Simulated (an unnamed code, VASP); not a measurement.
# Cr2W in VASP and in the unnamed code

```
Cr W
1.0
     3.40764    0.00000    0.00000
    -1.70382    2.95111    0.00000
     0.00000    0.00000    3.67935
Cr W
2 1
Direct
  0.33333 0.66667 0.50000
  0.66667 0.33333 0.50000
  0.00000 0.00000 0.00000
```

Alike in both runs: task relaxation of cell and atoms; functional PBE; k mesh 6 × 6 × 6; occupations gaussian, width 0.1 eV; no spin polarisation.

```csv
,VASP,unnamed code
version,VASP 6.6.1,unnamed code
potentials or method,"VASP PAW PBE potentials, release 64 (Cr_pv, W_sv)","scalar-relativistic, plane waves, PAW"
plane-wave cutoff (eV),600,420
valence electrons in the cell,38,42
```

|  | VASP | unnamed code | unnamed code less VASP |
| --- | --- | --- | --- |
| gap on the k mesh at the Fermi level, each at its own relaxed structure (eV) | none | none | - |
| relaxed volume (Å³/atom) | 13.57 | 13.59 | +0.018 |
| relaxed length of the cell vector where the two differ most in proportion (Å) | 2.440 | 2.433 | -0.0072 |

A gap of «none» marks a metal or a gap that the smearing closes. VASP's potentials hold 38 valence electrons a cell and the unnamed code's 42, so a difference there can come from the potentials and not from the codes.

Neither program's run includes spin-orbit coupling.

Run times:

- unnamed code: 23 s of wall time on 1 thread of an Intel Xeon 6975P-C (Granite Rapids), started by `dft run input.yaml --threads 1 --pin off --max-ram 2560MiB --backend cpu --events-out ev --progress --plain --runs-dir out`.

Each run was timed once on a shared host, so it is rough. The unnamed code's time covers its whole relaxation, of 22 steps. The unnamed code was a development build.
